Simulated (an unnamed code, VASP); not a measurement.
# One calculation of GaN, two programs

```
CELL_PARAMETERS angstrom
0.00000 2.22760 2.22760
2.22760 0.00000 2.22760
2.22760 2.22760 0.00000
ATOMIC_POSITIONS crystal
Ga 0.00000 0.00000 0.00000
N 0.25000 0.25000 0.25000
```

Alike in both runs: functional LDA; k mesh 10 × 10 × 10; occupations gaussian, width 0.02 eV; no spin polarisation.

The unnamed code relaxed the structure, and its values are those at the end. VASP's run is a single point on that final structure, the one shown.

|  | VASP | unnamed code |
| --- | --- | --- |
| version | VASP 6.6.1 | unnamed code |
| potentials or method | VASP PAW LDA potentials, release 64 (Ga_d, N), cutoff 600 eV | scalar-relativistic, plane waves, PAW |
| valence electrons in the cell | 18 | 18 |

|  | VASP | unnamed code | unnamed code less VASP |
| --- | --- | --- | --- |
| gap on the k mesh at the Fermi level (eV) | 1.97 | 1.96 | -0.012 |
| least direct gap on the mesh (eV) | 1.97 | 1.96 | -0.012 |
| pressure (GPa) | 1.0 | 0.0 | -1.04 |

LDA's correlation is that of Perdew and Zunger in VASP and of Perdew and Wang (1992) in the unnamed code.

Time and hardware:

- unnamed code: 5.2 s of wall time on 4 threads of an Intel Xeon Platinum 8488C (Sapphire Rapids), started by `dft run input.yaml --threads 4 --pin off --max-ram 10240MiB --backend cpu --events-out ev --progress --plain --runs-dir out`.

Each time is that of a single run on a host shared with other jobs, which can slow it. The unnamed code's time covers its whole relaxation, of 7 steps. The unnamed code was a development build.
